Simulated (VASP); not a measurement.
Wanted: the native input for a VASP 6.6.1 run.

* Task: single point
* Functional: PBE
* Dispersion: D3(BJ)
* Potentials or basis: VASP PAW PBE potentials, release 64 (Si)
* Cutoff: 500 eV
* k mesh: 12 × 12 × 12
* Occupations: gaussian, width 0.02 eV
* Spin: no spin polarisation
* Dipole correction: no
* Further INCAR settings: ALGO = Normal; EDIFF = 1e-06; NBANDS = 11

The structure of Si lies in POSCAR:

```
Si
1.0
    0.0000000000      2.7107602159      2.7107602159
    2.7107602159      0.0000000000      2.7107602159
    2.7107602159      2.7107602159      0.0000000000
Si
2
Direct
    0.5000000000      0.5000000000      0.5000000000
    0.7500000000      0.7500000000      0.7500000000
```

The input as run:

INCAR

```
PREC = Accurate
ENCUT = 500
EDIFF = 1E-6
ISMEAR = 0
SIGMA = 0.02
LREAL = False
LASPH = True
NELM = 120
ALGO = Normal
ISIF = 2
LWAVE = False
LCHARG = False
GGA = PE
IVDW = 12
NBANDS = 11
GGA_COMPAT = False
```

KPOINTS

```
Automatic mesh
0
Gamma
  12 12 12
```

Potentials or basis: VASP PAW PBE potentials, release 64 (Si).

Launch:

```bash
$ cat potpaw_PBE.64/Si/POTCAR > POTCAR
$ mpirun -np 1 vasp_std > vasp.out
```

Results of the run:

```
Pressure                   : -0.1 GPa
Band gap on the k mesh     : 0.56 eV (least direct gap 2.57 eV)
Dispersion energy per atom : -0.316 eV
```

It took 19 s on 1 thread of Intel Xeon 8481C, on a shared host, peak memory 0.17 GiB.
